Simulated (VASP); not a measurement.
The system is Mg3CdS4.

```
Mg Cd S
1.0
     4.04368    0.00205   -0.07311
     0.00205    4.01322    0.01128
    -0.20550    0.03169   11.62860
Mg Cd S
3 1 4
Direct
  0.00660 0.99778 0.74441
  0.00318 0.99410 0.24992
  0.49381 0.50637 0.50658
  0.47974 0.50393 0.99486
  0.52059 0.99740 0.13494
  0.00386 0.49511 0.39235
  0.48561 0.00889 0.62035
  0.00661 0.49641 0.85659
```

| Quantity | Value |
| --- | --- |
| Program | VASP 6.6.1 |
| Task | relaxation of cell and atoms |
| Functional | PBE |
| Potentials or basis | VASP PAW PBE potentials, release 64 (Mg, Cd, S) |
| Cutoff | 600 eV |
| k mesh | 4 × 4 × 1 |
| Occupations | gaussian, width 0.1 eV |
| Spin | no spin polarisation |

At the start: pressure 1.1 GPa; volume 23.58 Å³/atom.

Problem. Where does the relaxation end?

Solution. Over 12 steps the energy falls by 43.9 meV/atom and the volume is 23.80 Å³/atom (+0.9 %); space group Pm (No. 6, to 0.1 Å) before, P-4m2 (No. 115, to 0.1 Å).

The path:
| step | energy change (eV) | largest force (eV/Å) | pressure (GPa) | volume (Å³) |
| --- | --- | --- | --- | --- |
| 1 | 0.0000 | 1.4638 | 1.10 | 188.65 |
| 2 | -0.2721 | 0.5371 | -0.67 | 193.03 |
| 3 | -0.2766 | 0.4585 | -0.85 | 193.70 |
| 4 | -0.3198 | 0.2221 | -0.03 | 190.58 |
| 5 | -0.3243 | 0.2309 | 0.36 | 189.21 |
| 6 | -0.3362 | 0.1493 | 0.07 | 190.18 |
| 7 | -0.3401 | 0.1514 | -0.23 | 191.19 |
| 8 | -0.3470 | 0.1238 | -0.05 | 190.54 |
| 9 | -0.3482 | 0.1468 | 0.06 | 190.13 |
| 10 | -0.3509 | 0.0498 | 0.02 | 190.26 |
| 11 | -0.3512 | 0.0393 | 0.01 | 190.32 |
| 12 | -0.3516 | 0.0240 | -0.01 | 190.40 |

Final structure:
```
Mg Cd S
1.0
     4.08770   -0.00022    0.00057
    -0.00013    4.08936   -0.00070
     0.00450   -0.00212   11.39050
Mg Cd S
3 1 4
Direct
  0.99790 0.99939 0.74397
  0.00548 0.99797 0.25606
  0.50015 0.50256 0.50009
  0.49553 0.49982 0.00009
  0.50504 0.99975 0.13523
  0.00084 0.49864 0.37790
  0.49811 0.00239 0.62201
  0.99695 0.49948 0.86465
```

Caveat: the k points lie up to 0.55 Å⁻¹ apart in the final cell.

The PBE cell relaxation behind this (8 atoms in its input) took 13 min of wall time on one MPI rank of Intel Xeon 8259CL. Command: `mpirun -np 1 vasp_std > vasp.out`. The host was shared, so the time is rough.
